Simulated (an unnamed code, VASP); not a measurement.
## Ge in VASP and in the unnamed code

File POSCAR:

```
Ge
1.0
   -2.7167491961      2.7167491961      1.2643973610
    2.7167491961     -2.7167491961      1.2643973610
    2.7167491961      2.7167491961     -1.2643973610
Ge
2
Direct
    0.2500000000      0.7500000000      0.5000000000
    0.5000000000      0.5000000000      0.0000000000
```

File INCAR.step1:

```
PREC = Accurate
ENCUT = 550
ISMEAR = 0
SIGMA = 0.15
LREAL = F
LASPH = T
NELM = 120
NBANDS = 21
GGA = PE
ALGO = Normal
EDIFF = 1E-5
LWAVE = T
LCHARG = F
GGA_COMPAT = F
KPAR = 4
```

File INCAR.step2:

```
PREC = Accurate
ENCUT = 550
EDIFF = 1E-6
ISMEAR = 0
SIGMA = 0.15
LREAL = F
LASPH = T
NELM = 120
ALGO = Normal
ISIF = 2
LWAVE = F
LCHARG = F
METAGGA = R2SCAN
LMIXTAU = T
NBANDS = 21
ISTART = 1
GGA_COMPAT = F
KPAR = 4
```

File KPOINTS:

```
Automatic mesh
0
Gamma
  26 26 26
```

Input for the unnamed code:

```yaml
crystal:
  lattice:
    - [-2.7167491961, 2.7167491961, 1.264397361]
    - [2.7167491961, -2.7167491961, 1.264397361]
    - [2.7167491961, 2.7167491961, -1.264397361]
  atoms:
    - { symbol: Ge, position: [0.25, 0.75, 0.5] }
    - { symbol: Ge, position: [0.5, 0.5, 0.0] }
basis:
  ecutwfc: 500
kpoints:
  mp_grid: { grid: [26, 26, 26] }
hamiltonian:
  xc: r2scan
scf:
  occupations: { method: gaussian, width: 0.15 }
output:
  forces: true
  stress: true
  eigenvalues: true
```

Alike in both runs: task single point; functional r2SCAN; k mesh 26 × 26 × 26; occupations gaussian, width 0.15 eV; no spin polarisation.

```csv
,VASP,unnamed code
version,VASP 6.6.1,unnamed code
potentials or method,"VASP PAW PBE potentials, release 64 (Ge_d)","scalar-relativistic, plane waves, PAW"
plane-wave cutoff (eV),550,500
valence electrons in the cell,28,28
```

The unnamed code gave:

| Quantity | Value |
| --- | --- |
| gap on the k mesh at the Fermi level (eV) | none |
| pressure (GPa) | 2.7 |
| traceless stress, the component that is largest in VASP (GPa) | 12.04 |

Task: Estimate VASP's values.

Result: gap on the k mesh at the Fermi level (eV): none; pressure (GPa): 2.6; traceless stress, the component that is largest in VASP (GPa): 12.06.

VASP's potentials were made for PBE, not for r2SCAN. A gap of «none» marks a metal or a gap that the smearing closes.

Run times:

|  | VASP | unnamed code |
| --- | --- | --- |
| wall time | not given | 159 s |
| run on | 4 cores (one MPI rank each) | 1 thread |
| processor | Intel Xeon Platinum 8488C (Sapphire Rapids) | Intel Xeon at 2.5 GHz (Skylake/Cascade Lake) |
| launch command | `mpirun -np 4 vasp_std > vasp.out` | `dft run input.yaml --threads 1 --pin off --max-ram 2560MiB --backend cpu --events-out ev --progress --plain --runs-dir out` |

Each time is that of a single run on a host shared with other jobs, which can slow it. A time includes anything else that the run computed. The unnamed code was a development build.
